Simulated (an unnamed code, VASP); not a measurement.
**Ir2Pt: VASP beside the unnamed code**

The input INCAR:

```
PREC = Accurate
ENCUT = 600
EDIFF = 1E-6
ISMEAR = 0
SIGMA = 0.1
LREAL = False
LASPH = True
NELM = 80
ALGO = Fast
ISIF = 3
LWAVE = False
LCHARG = False
GGA = PE
IBRION = 2
NSW = 100
EDIFFG = -0.01
```

File KPOINTS:

```
regular mesh
0
Gamma
  10 10 10
```

The input POSCAR:

```
Ir2Pt
1.0
    0.0000000000      3.6379721639      3.6379721639
    3.6379721639      0.0000000000      3.6379721639
    3.6379721639      3.6379721639      0.0000000000
Ir Pt
4 2
Direct
    0.1250000000      0.1250000000      0.1250000000
    0.6250000000      0.1250000000      0.1250000000
    0.1250000000      0.1250000000      0.6250000000
    0.1250000000      0.6250000000      0.1250000000
    0.5000000000      0.5000000000      0.5000000000
    0.7500000000      0.7500000000      0.7500000000
```

Input for the unnamed code:

```yaml
crystal:
  lattice:
    - [0.0, 3.6379721639, 3.6379721639]
    - [3.6379721639, 0.0, 3.6379721639]
    - [3.6379721639, 3.6379721639, 0.0]
  atoms:
    - { symbol: Ir, position: [0.125, 0.125, 0.125] }
    - { symbol: Ir, position: [0.625, 0.125, 0.125] }
    - { symbol: Ir, position: [0.125, 0.125, 0.625] }
    - { symbol: Ir, position: [0.125, 0.625, 0.125] }
    - { symbol: Pt, position: [0.5, 0.5, 0.5] }
    - { symbol: Pt, position: [0.75, 0.75, 0.75] }
basis:
  ecutwfc: 420
kpoints:
  mp_grid: { grid: [10, 10, 10] }
hamiltonian:
  xc: pbe
scf:
  occupations: { method: gaussian, width: 0.1 }
output:
  forces: true
  stress: true
  eigenvalues: true
relax:
  adjacent_minimum: "off"
  f_tol: 0.01
  max_steps: 80
  cell: { stress_tol: 0.05 }
```

Alike in both runs: task relaxation of cell and atoms; functional PBE; k mesh 10 × 10 × 10; occupations gaussian, width 0.1 eV; no spin polarisation.

|  | VASP | unnamed code |
| --- | --- | --- |
| version | VASP 6.6.1 | unnamed code |
| potentials or method | VASP PAW PBE potentials, release 64 (Ir, Pt) | scalar-relativistic, plane waves, PAW |
| plane-wave cutoff (eV) | 600 | 420 |
| valence electrons in the cell | 56 | 104 |

The unnamed code gave:

```
gap on the k mesh at the Fermi level, each at its own relaxed structure (eV)  : none
relaxed volume (Å³/atom)                                                      : 16.06
relaxed length of the cell vector where the two differ most in proportion (Å) : 5.146
```

Problem. Estimate VASP's values.

Solution. gap on the k mesh at the Fermi level, each at its own relaxed structure (eV): none; relaxed volume (Å³/atom): 16.08; relaxed length of the cell vector where the two differ most in proportion (Å): 5.148.

A gap of «none» marks a metal or a gap that the smearing closes. VASP's potentials hold 56 valence electrons a cell and the unnamed code's 104, so a difference there can come from the potentials and not from the codes.

Neither program's run includes spin-orbit coupling.

Run times:

|  | VASP | unnamed code |
| --- | --- | --- |
| wall time | not given | 52 s |
| run on | 1 core | 1 thread |
| processor | Intel Xeon Platinum 8259CL (Skylake/Cascade Lake) | Intel Xeon Platinum 8375C (Ice Lake) |
| launch command | `mpirun -np 1 vasp_std > vasp.out` | `dft run input.yaml --threads 1 --pin off --max-ram 2560MiB --backend cpu --events-out ev --progress --plain --runs-dir out` |

Each time is that of a single run on a shared host, so it is rough. The unnamed code's time covers its whole relaxation, of 4 steps. The unnamed code was a development build.
